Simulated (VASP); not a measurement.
# K (a cell with a defect) in VASP: further runs

K (a cell with a defect) is run at these levels: PBE; tasks: single point.

All numbers are computed with VASP 6.6.1; they aren't measurements. Logs are shortened: lines on timing, memory, paths and dates and some standing lists are left out, and cuts for length are marked.

### 1 The cell of the first run

The cell holds a defect, 17 atoms: a = 10.460 Å, b = 10.460 Å, c = 10.460 Å, α = 90.00°, β = 90.00°, γ = 90.00°.

### 2 Single point, PBE

File INCAR:

```
SYSTEM = K
PREC = Accurate
ENCUT = 520
EDIFF = 1E-6
ISMEAR = -1
SIGMA = 0.05
LREAL = Auto
LASPH = .True.
NELM = 80
ALGO = Normal
ISIF = 2
LWAVE = .False.
LCHARG = .False.
GGA = PE
NBANDS = 90
```

File KPOINTS:

```
regular mesh
0
Gamma
  1 1 1
  0 0 0
```

File POSCAR:

```
K
1.0
   10.4600000000      0.0000000000      0.0000000000
    0.0000000000     10.4600000000      0.0000000000
    0.0000000000      0.0000000000     10.4600000000
K
17
Direct
    0.0219311663      0.0201338432     -0.0715105163
    0.5637571702      0.1206978967      0.1425334608
    0.0396653920      0.4493881453     -0.0405927342
    0.0202198853      0.0712523901      0.4715009560
    0.2882504780      0.3180879541      0.2182217973
    0.5116921606      0.5649521989      0.0354302103
    0.5469885277      0.0109464627      0.5025143403
    0.8070554493      0.3676864245      0.3076386233
    0.1431261950      0.3584416826      0.5668260038
    0.1633652008      0.7270076482      0.2027820268
    0.2710898662      0.1752390057      0.7858986616
    0.4695506692      0.4881166348      0.5119598470
    0.8379063098      0.8158699809      0.3035755258
    0.7741013384      0.2896558317      0.7739388145
    0.2497992352      0.7053728489      0.7817590822
    0.7094359465      0.8651147228      0.8418738050
   -0.1189388145      0.6253728489      0.6202868069
```

Potentials or basis: VASP PAW PBE potentials, release 64 (K_sv).

The run is started by

```sh
> cat potpaw_PBE.64/K_sv/POTCAR > POTCAR
> mpirun -np 1 vasp_gam > vasp.out
```

OUTCAR:

```text
SYSTEM = K
   PREC = Accurate
   ENCUT = 520
   EDIFF = 1E-6
   ISMEAR = -1
   LREAL = Auto
   LASPH = .True.
   NELM = 80
   ISIF = 2
   GGA = PE

 ion  position               nearest neighbor table
   1  0.022  0.020  0.928-  11 3.41  16 3.76
   2  0.564  0.121  0.143-   5 3.63
   3  0.040  0.449  0.959-  14 3.78
   4  0.020  0.071  0.472-   9 3.42  13 3.72
   5  0.288  0.318  0.218-   2 3.63
   6  0.512  0.565  0.035-
   7  0.547  0.011  0.503-
   8  0.807  0.368  0.308-
   9  0.143  0.358  0.567-  11 3.27   4 3.42  12 3.72
  10  0.163  0.727  0.203-  13 3.68
  11  0.271  0.175  0.786-   9 3.27   1 3.41
  12  0.470  0.488  0.512-   9 3.72
  13  0.838  0.816  0.304-  10 3.68   4 3.72
  14  0.774  0.290  0.774-   3 3.78
  15  0.250  0.705  0.782-
  16  0.709  0.865  0.842-   1 3.76
  17  0.881  0.625  0.620-

  LATTYP: Found a simple cubic cell.
 ALAT       =    10.4600000000

  Lattice vectors:

 A1 = (  10.4600000000,   0.0000000000,   0.0000000000)
 A2 = (   0.0000000000,  10.4600000000,   0.0000000000)
 A3 = (   0.0000000000,   0.0000000000,  10.4600000000)

Analysis of symmetry for initial positions (statically):
=====================================================================
 Subroutine PRICEL returns:
 Original cell was already a primitive cell.

 Routine SETGRP: Setting up the symmetry group for a
 simple cubic supercell.

 Subroutine GETGRP returns: Found  1 space group operations
 (whereof  1 operations were pure point group operations)
 out of a pool of 48 trial point group operations.

The static configuration has the point symmetry C_1 .

Analysis of symmetry for dynamics (positions and initial velocities):
=====================================================================
 Subroutine PRICEL returns:
 Original cell was already a primitive cell.

 Routine SETGRP: Setting up the symmetry group for a
 simple cubic supercell.

 Subroutine GETGRP returns: Found  1 space group operations
 (whereof  1 operations were pure point group operations)
 out of a pool of 48 trial point group operations.

The dynamic configuration has the point symmetry C_1 .

 Subroutine INISYM returns: Found  1 space group operations
 (whereof  1 operations are pure point group operations),
[... 102 lines left out ...]
   EDIFF  = 0.1E-05   stopping-criterion for ELM
   LREAL  =      T    real-space projection
   EDIFFG = 0.1E-04   stopping-criterion for IOM
   NSW    =      0    number of steps for IOM
   IBRION =     -1    ionic relax: 0-MD 1-quasi-New 2-CG
   NFREE  =      0    steps in history (QN), initial steepest desc. (CG)
   ISIF   =      2    stress and relaxation
   ISYM   =      2    0-nonsym 1-usesym 2-fastsym
   POTIM  = 0.5000    time-step for ionic-motion
   TEBEG  =    0.0;   TEEND  =   0.0 temperature during run
   PSTRESS=    0.0 pullay stress
   NELECT =     153.0000    total number of electrons
   NUPDOWN=      -1.0000    fix difference up-down
   EMIN   =  10.00;   EMAX   =-10.00  energy-range for DOS
   EFERMI =   0.00;   METHOD = LEGACY
   ISMEAR =    -1;   SIGMA  =   0.05  broadening in eV -4-tet -1-fermi 0-gaus
   EFERMI_NEDOS =   21; number of points for ismear=-14 and -15
   IALGO  =     38    algorithm
   IMIX   =      4    mixing-type and parameters
     AMIX     =   0.40;   BMIX     =  1.00
     AMIX_MAG =   1.60;   BMIX_MAG =  1.00
  volume/ion in A,a.u.               =      67.32       454.30
  Fermi-wavevector in a.u.,A,eV,Ry     =   0.837093  1.581876  9.533934  0.700724
  Thomas-Fermi vector in A             =   1.950926
   LORBIT       =      0    0 simple, 1 ext, 2 COOP (PROOUT), +10 PAW based schemes
   GGA     = PE    functional components
   LHFCALC =     F    Hartree Fock is set to
   AEXX    =    0.0000 exact exchange contribution
   IVDW    =     0    specifies the selected vdW correction
   LEPSILON=     F    determine dielectric tensor
   LRPA    =     F    only Hartree local field effects (RPA)
 non-spin polarized calculation
  energy-cutoff  :      520.00
  volume of cell :     1144.45
 maximum number of plane-waves:     15516
 NGX is ok and might be reduce to    80
   NGX = 39   NGY = 39   NGZ = 39

 number of electron     153.0000000 magnetization

 Free energy of the ion-electron system (eV)
  ---------------------------------------------------
  ext. energy  EPLUGINS =         0.00000000
  ---------------------------------------------------
  free energy    TOTEN  =       -13.79195058 eV

  energy without entropy =      -13.45825594  energy(sigma->0) =      -13.62510326

 E-fermi :   0.4493     XC(G=0):  -5.8279

 val. band max:       -0.5343741921   @ k =   0.0000   0.0000   0.0000
 cond. band min:       0.4701101111   @ k =   0.0000   0.0000   0.0000
 fundamental gap:      1.0044843032
 Fermi energy:         0.4493422417

 k-point     1 :       0.0000    0.0000    0.0000
  band No.  band energies     occupation
      1     -32.3263      2.00000
      2     -32.2587      2.00000
      3     -32.2134      2.00000
      4     -32.1955      2.00000
      5     -32.1803      2.00000
      6     -32.1561      2.00000
[... 80 lines left out ...]
     87       0.7957      0.00196
     88       1.4334      0.00000
 [bands above 88 left out]

------------------------ aborting loop because EDIFF is reached ----------------------------------------

  FORCE on cell =-STRESS in cart. coord.  units (eV):
  Direction    XX          YY          ZZ          XY          YZ          ZX
  --------------------------------------------------------------------------------------
  -------------------------------------------------------------------------------------
  Total        7.3135365      6.3144749      6.3300750      0.9336716     -0.3675045      0.0740307
  in kB       10.2386562      8.8400103      8.8618498      1.3071026     -0.5144914      0.1036400
  external PRESSURE =       9.3135054 kB  Pullay stress =       0.0000000 kB

 VOLUME and BASIS-vectors are now :
 -----------------------------------------------------------------------------
  energy-cutoff  :      520.00
  volume of cell :     1144.45
      direct lattice vectors                 reciprocal lattice vectors
    10.460000000  0.000000000  0.000000000     0.095602294  0.000000000  0.000000000
     0.000000000 10.460000000  0.000000000     0.000000000  0.095602294  0.000000000
     0.000000000  0.000000000 10.460000000     0.000000000  0.000000000  0.095602294

 POSITION                                       TOTAL-FORCE (eV/Angst)
 -----------------------------------------------------------------------------------
      0.22940      0.21060      9.71200        -0.155729     -0.132881      0.368406
      5.89690      1.26250      1.49090         0.134390     -0.224894     -0.284640
      0.41490      4.70060     10.03540        -0.126270      0.111890      0.195782
      0.21150      0.74530      4.93190        -0.040889     -0.366062      0.008467
      3.01510      3.32720      2.28260        -0.262848     -0.120905     -0.014613
      5.35230      5.90940      0.37060         0.187591     -0.018307     -0.020855
[... 9 lines left out ...]
      7.42070      9.04910      8.80600        -0.203056     -0.045266      0.041266
      9.21590      6.54140      6.48820         0.005595      0.123397     -0.011306
 -----------------------------------------------------------------------------------
    total drift:                                0.010242     -0.019321      0.003455

  FREE ENERGIE OF THE ION-ELECTRON SYSTEM (eV)
  ---------------------------------------------------
  free  energy   TOTEN  =       -13.7919505840 eV

  energy  without entropy=      -13.4582559392  energy(sigma->0) =      -13.62510326
```

Run time: 2 min. Hardware: 1 thread of Intel Xeon 6975P-C (Granite Rapids), shared host; peak memory 0.84 GiB.

What came out:

```yaml
Free_energy: -13.7920 eV
Pressure: 0.9 GPa
Largest_force: 0.803 eV/Å
```

Forces on the atoms (eV/Å):
```
K   -0.156 -0.133  0.368
K    0.134 -0.225 -0.285
K   -0.126  0.112  0.196
K   -0.041 -0.366  0.008
K   -0.263 -0.121 -0.015
K    0.188 -0.018 -0.021
K   -0.137  0.009  0.103
K    0.039  0.014 -0.091
K   -0.204  0.541 -0.208
K    0.320  0.045  0.144
K    0.753 -0.129  0.245
K    0.315  0.195  0.035
K   -0.411 -0.094 -0.280
K   -0.316 -0.151 -0.072
K    0.102  0.243 -0.159
K   -0.203 -0.045  0.041
K    0.006  0.123 -0.011
```

Caveat: the k points lie up to 0.60 Å⁻¹ apart.

### 3 Single point, PBE

File INCAR:

```
SYSTEM = K
ALGO = Normal ; EDIFF = 1E-6
ENCUT = 520 ; GGA = PE
ISIF = 2 ; ISMEAR = -1
LASPH = .TRUE. ; LCHARG = .FALSE.
LREAL = Auto ; LWAVE = .FALSE.
NBANDS = 90 ; NELM = 80
PREC = Accurate ; SIGMA = 0.05
```

File KPOINTS:

```
k-points
0
G
  1 1 1
  0 0 0
```

File POSCAR:

```
K
1.0
   10.4600000000      0.0000000000      0.0000000000
    0.0000000000     10.4600000000      0.0000000000
    0.0000000000      0.0000000000     10.4600000000
K
17
Direct
   -0.0186806883      0.0618929254     -0.0115583174
    0.6396080306      0.1320363289      0.1689483748
   -0.0420554493      0.5743021033     -0.0340630975
    0.0452963671     -0.0426577438      0.4161281071
    0.2698661568      0.3254015296      0.2068642447
    0.5634225621      0.4663193117      0.0246367113
    0.4517782027      0.0311376673      0.4450000000
    0.9241969407      0.2924856597      0.3069502868
    0.1660611855      0.3878298279      0.6909847036
    0.2974187380      0.7834512428      0.2047514340
    0.3269024857      0.1315774379      0.9094455067
    0.5045219885      0.5329732314      0.5456787763
    0.6886998088      0.7458317400      0.2072848948
    0.7843785851      0.2210420650      0.6204780115
    0.2720936902      0.7866730402      0.8632409178
    0.6263288719      0.8308221797      0.8396462715
   -0.2008413002      0.7122084130      0.5502390057
```

Potentials or basis: VASP PAW PBE potentials, release 64 (K_sv).

The run is started by

```sh
> cat potpaw_PBE.64/K_sv/POTCAR > POTCAR
> mpirun -np 1 vasp_gam > vasp.out
```

Wall time 1.9 min (1 thread of Intel Xeon 6975P-C (Granite Rapids), shared host); peak memory 0.84 GiB.

It converged, with:

```
Free energy   : -13.7786 eV
Pressure      : 0.9 GPa
Largest force : 0.572 eV/Å
```

Forces in eV/Å, atoms in the order of the input:
```
K   -0.153 -0.127 -0.087
K   -0.020 -0.108 -0.159
K   -0.005 -0.080  0.044
K    0.030  0.026  0.116
K   -0.046  0.151  0.224
K   -0.055 -0.012 -0.309
K   -0.037 -0.012  0.405
K   -0.001  0.460 -0.038
K   -0.065  0.026 -0.173
K   -0.054 -0.168  0.148
K    0.313  0.077 -0.178
K   -0.250 -0.170 -0.095
K    0.151  0.120  0.104
K   -0.173 -0.052  0.364
K   -0.172 -0.290 -0.462
K    0.119  0.227  0.008
K    0.418 -0.070  0.087
```

Stress tensor (GPa, compression positive):
```
 1.20  0.28 -0.27
 0.28  0.64  0.02
-0.27  0.02  0.88
```

Levels at points of the mesh, in eV from the Fermi level:
```csv
k point,band 71,band 72,band 73,band 74,band 75,band 76,band 77,band 78,band 79,band 80
"(0.00, 0.00, 0.00)",-1.21,-1.14,-1.08,-1.07,-0.98,0.00,0.03,0.06,0.06,0.12
```

Caveat: the k points lie up to 0.60 Å⁻¹ apart.

### 4 Single point, PBE

File INCAR:

```
ALGO = Normal ; EDIFF = 1E-6
ENCUT = 520 ; GGA = PE
ISIF = 2 ; ISMEAR = -1
LASPH = T ; LCHARG = F
LREAL = Auto ; LWAVE = F
NBANDS = 90 ; NELM = 80
PREC = Accurate ; SIGMA = 0.05
```

File KPOINTS:

```
k-points
0
Gamma
  1 1 1
```

File POSCAR:

```
K
1.0
   10.4600000000      0.0000000000      0.0000000000
    0.0000000000     10.4600000000      0.0000000000
    0.0000000000      0.0000000000     10.4600000000
K
17
Direct
   -0.0448087954      0.0625525813     -0.0444168260
    0.5996749522      0.1462428298      0.2390535373
   -0.0565774379      0.4931739962     -0.0466539197
    0.0142638623     -0.0071606119      0.3574760994
    0.2193977055      0.2894263862      0.1867782027
    0.5364244742      0.3328585086     -0.1630019120
    0.3524378585      0.0613766730      0.5259177820
    0.9712523901      0.5769885277      0.3750860421
    0.1470363289      0.3722179732      0.5925334608
    0.2730114723      0.7370936902      0.2583938815
    0.2645506692      0.0507648184      0.9383652008
    0.6233269598      0.4183365201      0.4941586998
    0.6784034417      0.7957839388      0.2107934990
    0.8424665392      0.2215774379      0.6646175908
    0.3151051625      0.7103059273      0.8122562141
    0.6251338432      0.9322657744      0.8302676864
   -0.0621032505      0.7795411090      0.7230305927
```

The run is started by

```sh
> cat potpaw_PBE.64/K_sv/POTCAR > POTCAR
> mpirun -np 1 vasp_gam > vasp.out
```

Run time: 2 min. Hardware: 1 thread of Intel Xeon 6975P-C (Granite Rapids), shared host; peak memory 0.84 GiB.

Results (log left out):

```yaml
Free_energy: -13.5027 eV
Pressure: 1.0 GPa
Largest_force: 0.586 eV/Å
```

Forces in eV/Å, atoms in the order of the input:
```
K   -0.359  0.034  0.427
K    0.113  0.116 -0.207
K   -0.039 -0.017  0.175
K   -0.217  0.114  0.055
K    0.060  0.309  0.137
K   -0.180  0.148  0.352
K    0.129 -0.145  0.120
K   -0.245 -0.031 -0.114
K    0.382  0.054  0.217
K    0.243 -0.027 -0.148
K    0.433 -0.054 -0.076
K   -0.280  0.450 -0.248
K    0.000 -0.238 -0.055
K    0.079 -0.250 -0.210
K    0.000 -0.296 -0.083
K   -0.157 -0.062 -0.039
K    0.040 -0.107 -0.303
```

Stress tensor (GPa, compression positive):
```
 1.32 -0.15 -0.02
-0.15  0.98 -0.03
-0.02 -0.03  0.82
```

Levels at points of the mesh, in eV from the Fermi level:
```tsv
k point	band 73	band 74	band 75	band 76	band 77	band 78
(0.00, 0.00, 0.00)	-1.12	-1.05	-1.01	0.01	0.03	0.05
```

Caveat: the k points lie up to 0.60 Å⁻¹ apart.
